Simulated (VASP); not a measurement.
# Na (Im-3m) in VASP: notebook, part 3 of 3

VASP 6.6.1. The steps go on from the part before.

## 6. Single point, PBEsol

This run uses another cell than the first one, of 8.26 Å³/atom.

The input, INCAR:

```
PREC = Accurate
ENCUT = 500
EDIFF = 1E-6
ISMEAR = 0
SIGMA = 0.1
LREAL = False
LASPH = True
NELM = 120
ALGO = Normal
ISIF = 2
LWAVE = False
LCHARG = True
GGA = PS
LELF = True
LVHAR = True
NBANDS = 10
GGA_COMPAT = False
```

The input, KPOINTS:

```
regular mesh
0
Gamma
  22 22 22
```

The input, POSCAR:

```
Na
1.0
   -1.2735646369      1.2735646369      1.2735646369
    1.2735646369     -1.2735646369      1.2735646369
    1.2735646369      1.2735646369     -1.2735646369
Na
1
Direct
    0.0000000000      0.0000000000      0.0000000000
```

Potentials or basis: VASP PAW PBE potentials, release 64 (Na_pv).

On the command line:

```console
$ cat potpaw_PBE.64/Na_pv/POTCAR > POTCAR
$ mpirun -np 1 vasp_std > vasp.out
```

OUTCAR:

```text
PREC = Accurate
   ENCUT = 500
   EDIFF = 1E-6
   ISMEAR = 0
   LREAL = False
   LASPH = True
   NELM = 120
   ISIF = 2
   GGA = PS

 ion  position               nearest neighbor table
   1  0.000  0.000  0.000-

  LATTYP: Found a body centered cubic cell.
 ALAT       =     2.5471292738

  Lattice vectors:

 A1 = (  -1.2735646369,   1.2735646369,   1.2735646369)
 A2 = (   1.2735646369,  -1.2735646369,   1.2735646369)
 A3 = (   1.2735646369,   1.2735646369,  -1.2735646369)

Analysis of symmetry for initial positions (statically):
=====================================================================
 Subroutine PRICEL returns:
 Original cell was already a primitive cell.

 Routine SETGRP: Setting up the symmetry group for a
 body centered cubic supercell.

 Subroutine GETGRP returns: Found 48 space group operations
 (whereof 48 operations were pure point group operations)
 out of a pool of 48 trial point group operations.

The static configuration has the point symmetry O_h .

Analysis of symmetry for dynamics (positions and initial velocities):
=====================================================================
 Subroutine PRICEL returns:
 Original cell was already a primitive cell.

 Routine SETGRP: Setting up the symmetry group for a
 body centered cubic supercell.

 Subroutine GETGRP returns: Found 48 space group operations
 (whereof 48 operations were pure point group operations)
 out of a pool of 48 trial point group operations.

The dynamic configuration has the point symmetry O_h .

 Subroutine INISYM returns: Found 48 space group operations
 (whereof 48 operations are pure point group operations),
 and found     1 'primitive' translations

----------------------------------------------------------------------------------------

                                     Primitive cell

[... 111 lines left out ...]
  Thomas-Fermi vector in A             =   2.653916
   LORBIT       =      0    0 simple, 1 ext, 2 COOP (PROOUT), +10 PAW based schemes
   GGA     = PS    functional components
   LHFCALC =     F    Hartree Fock is set to
   AEXX    =    0.0000 exact exchange contribution
   IVDW    =     0    specifies the selected vdW correction
   LEPSILON=     F    determine dielectric tensor
   LRPA    =     F    only Hartree local field effects (RPA)
 non-spin polarized calculation
 Gauss-broadening in eV      SIGMA  =   0.10
  energy-cutoff  :      500.00
  volume of cell :        8.26
 maximum number of plane-waves:       236
   NGX =  7   NGY =  7   NGZ =  7

 number of electron       7.0000008 magnetization

 Free energy of the ion-electron system (eV)
  ---------------------------------------------------
  ext. energy  EPLUGINS =         0.00000000
  ---------------------------------------------------
  free energy    TOTEN  =         3.59641636 eV

  energy without entropy =        3.59745624  energy(sigma->0) =        3.59693630

 E-fermi :  11.6868     XC(G=0): -12.4088

 val. band max:       11.6272143944   @ k =  -0.3636   0.4545   0.0909
 cond. band min:      11.7168882455   @ k =  -0.4091   0.4545   0.0455
 fundamental gap:      0.0896738512
 Fermi energy:        11.6867511508

 k-point     1 :       0.0000    0.0000    0.0000
  band No.  band energies     occupation
      1     -15.6171      2.00000
      2     -15.6171      2.00000
      3     -15.6171      2.00000
      4       3.4712      2.00000
      5      35.5446      0.00000
      6      35.5446      0.00000
      7      35.5446      0.00000
      8      38.4648      0.00000
      9      38.4648      0.00000
     10      40.1977      0.00000
[... 287 lines left out ...]
 k-point    24 :       0.1364    0.0909    0.0000
  band No.  band energies     occupation
      1     -16.5394      2.00000
      2     -15.8038      2.00000
      3     -15.6852      2.00000
      4       5.6025      2.00000
      5      26.5316      0.00000
      6      28.8324      0.00000
      7      35.4490      0.00000
      8      36.3589      0.00000
      9      39.0884      0.00000
     10      41.8832      0.00000

 [... further k-points ...]

------------------------ aborting loop because EDIFF is reached ----------------------------------------

  FORCE on cell =-STRESS in cart. coord.  units (eV):
  Direction    XX          YY          ZZ          XY          YZ          ZX
  --------------------------------------------------------------------------------------
  -------------------------------------------------------------------------------------
  Total       10.4144093     10.4144093     10.4144093     -0.0000000     -0.0000000      0.0000000
  in kB     2019.3995698   2019.3995698   2019.3995698     -0.0000000     -0.0000000      0.0000000
  external PRESSURE =    2019.3995698 kB  Pullay stress =       0.0000000 kB

 VOLUME and BASIS-vectors are now :
 -----------------------------------------------------------------------------
  energy-cutoff  :      500.00
  volume of cell :        8.26
      direct lattice vectors                 reciprocal lattice vectors
    -1.273564637  1.273564637  1.273564637     0.000000000  0.392598841  0.392598841
     1.273564637 -1.273564637  1.273564637     0.392598841  0.000000000  0.392598841
     1.273564637  1.273564637 -1.273564637     0.392598841  0.392598841  0.000000000

 POSITION                                       TOTAL-FORCE (eV/Angst)
 -----------------------------------------------------------------------------------
      0.00000      0.00000      0.00000        -0.000000     -0.000000     -0.000000
 -----------------------------------------------------------------------------------
    total drift:                                0.000000      0.000000     -0.000000

  FREE ENERGIE OF THE ION-ELECTRON SYSTEM (eV)
  ---------------------------------------------------
  free  energy   TOTEN  =         3.5964163577 eV

  energy  without entropy=        3.5974562429  energy(sigma->0) =        3.59693630
```

OSZICAR:

```text
N       E                     dE             d eps       ncg     rms          rms(c)
DAV:   1     0.360908546085E+02    0.36091E+02   -0.40527E+03  6776   0.941E+02
DAV:   2     0.397444265538E+01   -0.32116E+02   -0.31771E+02  6792   0.191E+02
DAV:   3     0.355255543111E+01   -0.42189E+00   -0.42156E+00  7926   0.221E+01
DAV:   4     0.355192740418E+01   -0.62803E-03   -0.62801E-03  7988   0.772E-01
DAV:   5     0.355192662487E+01   -0.77931E-06   -0.77760E-06  7314   0.252E-02    0.124E+00
DAV:   6     0.357507884481E+01    0.23152E-01   -0.78873E-04  7338   0.478E-01    0.789E-01
DAV:   7     0.359637515710E+01    0.21296E-01   -0.16347E-03  6870   0.498E-01    0.328E-02
DAV:   8     0.359641223728E+01    0.37080E-04   -0.24639E-05  7534   0.542E-02    0.142E-02
DAV:   9     0.359641568508E+01    0.34478E-05   -0.50644E-06  7120   0.407E-02    0.173E-03
DAV:  10     0.359641635774E+01    0.67266E-06   -0.28332E-07  4338   0.101E-02
   1 F= 0.35964164E+01 E0= 0.35969363E+01  d E =-.103989E-02
```

Wall time 11 s (1 thread of Intel Xeon 8481C, shared host); peak memory 0.13 GiB.

What came out:

```yaml
Free_energy: 3.5964 eV
Pressure: 201.9 GPa
Band_gap_on_the_k_mesh: zero (an odd number of electrons rules out a gap without spin polarisation)
```

Caveat: the cell stands under pressure; the PAW data sets were made with another functional, which shifts forces and pressure a little.

## 7. Summary

| task | cell | gap on the mesh (eV) | pressure (GPa) |
| --- | --- | --- | --- |
| relaxation of cell and atoms | relaxed to 300 GPa from a = 2.098 Å, angles 109.5°, 1 atom | none | 300.0 |
| single point | a = 2.098 Å, angles 109.5°, 1 atom | none | 302.7 |
| relaxation of cell and atoms | relaxed to 120 GPa from a = 2.206 Å, angles 109.5°, 1 atom | none | 120.0 |
| relaxation of cell and atoms | relaxed to 400 GPa from a = 2.023 Å, angles 109.5°, 1 atom | none | 400.0 |
| single point | a = 2.206 Å, angles 109.5°, 1 atom | none | 201.9 |

Alike in all rows: level PBEsol; potentials or basis VASP PAW PBE potentials, release 64 (Na_pv); no spin polarisation; k mesh 22 × 22 × 22; cutoff (eV) 500; smearing gaussian 0.1 eV.

Caveats: the PAW data sets were made with another functional, which shifts forces and pressure a little; the cell is relaxed towards a set pressure, so the run minimises the enthalpy, not the energy (at least some runs); atoms lie so close that the PAW spheres overlap strongly, which falsifies energies and pressures (at least some runs); the cell stands under pressure (at least some runs); the volume moved by over 15 % at a fixed basis, so the end points are rough (at least some runs).

Total energies depend on the potentials used, so only differences within one code and one set of settings carry meaning.

The gap in the log of VASP goes by the Fermi energy; the results here count the filled bands.